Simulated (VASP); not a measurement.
Input of a VASP 6.6.1 run:

INCAR

```
SYSTEM = Hf2S
ALGO = Fast
EDIFF = 1E-6
ENCUT = 520
GGA = PS
ISIF = 2
ISMEAR = 0
LASPH = .True.
LCHARG = .False.
LREAL = .False.
LWAVE = .False.
NBANDS = 35
NELM = 80
PREC = Accurate
SIGMA = 0.1
```

The input KPOINTS:

```
k-points
0
Gamma
  12 12 4
  0 0 0
```

The input POSCAR:

```
Hf2S
1.0
    3.3462107057      0.0000000000      0.0000000000
   -1.6731053529      2.8979034776      0.0000000000
    0.0000000000      0.0000000000     11.6653050860
Hf S
4 2
Direct
    0.6666666667      0.3333333333      0.8985898498
    0.3333333333      0.6666666667      0.3985898498
    0.6666666667      0.3333333333      0.6014101502
    0.3333333333      0.6666666667      0.1014101502
    0.0000000000      0.0000000000      0.7500000000
    0.0000000000      0.0000000000      0.2500000000
```

Potentials or basis: VASP PAW PBE potentials, release 64 (Hf_pv, S).

Command:

```console
$ cat potpaw_PBE.64/Hf_pv/POTCAR potpaw_PBE.64/S/POTCAR > POTCAR
$ mpirun -np 1 vasp_std > vasp.out
```

(1) Estimate the band gap on the k mesh.

(2) Predict the pressure.

Results:

(1) zero (bands 26 and 27 overlap by 1.03 eV).

(2) -0.4 GPa.

Caveat: the PAW data sets were made with another functional, which shifts forces and pressure a little; spin-orbit coupling is left out, which moves the levels of the heavy elements.

Timing: the PBEsol single point behind this (6 atoms in its input) took 4.9 min of wall time on one MPI rank of virtual AMD Turin. The host was shared, so the time is rough.
